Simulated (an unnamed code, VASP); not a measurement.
Two plane-wave programs on BaTe

INCAR

```
PREC = Accurate ; ENCUT = 520
EDIFF = 1E-6 ; ISMEAR = 0
SIGMA = 0.05 ; LREAL = False
LASPH = True ; NELM = 100
ALGO = Normal ; ISIF = 2
LWAVE = False ; LCHARG = False
GGA = PS ; NBANDS = 15
```

KPOINTS

```
regular mesh
0
Gamma
  8 8 8
```

The input POSCAR:

```
BaTe
1.0
    0.0000000000      3.5165621530      3.5165621530
    3.5165621530      0.0000000000      3.5165621530
    3.5165621530      3.5165621530      0.0000000000
Ba Te
1 1
Direct
    0.5000000000      0.5000000000      0.5000000000
    0.0000000000      0.0000000000      0.0000000000
```

Input for the unnamed code:

```yaml
crystal:
  lattice:
    - [0.0, 3.516562153, 3.516562153]
    - [3.516562153, 0.0, 3.516562153]
    - [3.516562153, 3.516562153, 0.0]
  atoms:
    - { symbol: Ba, position: [0.5, 0.5, 0.5] }
    - { symbol: Te, position: [0.0, 0.0, 0.0] }
basis:
  ecutwfc: 420
  ecutrho_ratio: 4
kpoints:
  mp_grid: { grid: [8, 8, 8] }
hamiltonian:
  xc: pbesol
scf:
  occupations: { method: gaussian, width: 0.05 }
output:
  forces: true
  stress: true
  eigenvalues: true
```

Alike in both runs: task single point; functional PBEsol; k mesh 8 × 8 × 8; occupations gaussian, width 0.05 eV; no spin polarisation.

```csv
,VASP,unnamed code
version,VASP 6.6.1,unnamed code
potentials or method,"VASP PAW PBE potentials, release 64 (Ba_sv, Te)","scalar-relativistic, plane waves, PAW"
plane-wave cutoff (eV),520,420
valence electrons in the cell,16,26
```

|  | VASP | unnamed code | unnamed code less VASP |
| --- | --- | --- | --- |
| gap on the k mesh at the Fermi level (eV) | 1.46 | 1.54 | +0.082 |
| least direct gap on the mesh (eV) | 1.85 | 1.90 | +0.052 |
| pressure (GPa) | -0.8 | -1.2 | -0.34 |

VASP's potentials were made for PBE, not for PBEsol. VASP's potentials hold 16 valence electrons a cell and the unnamed code's 26, so a difference there can come from the potentials and not from the codes.

Neither program's run includes spin-orbit coupling.
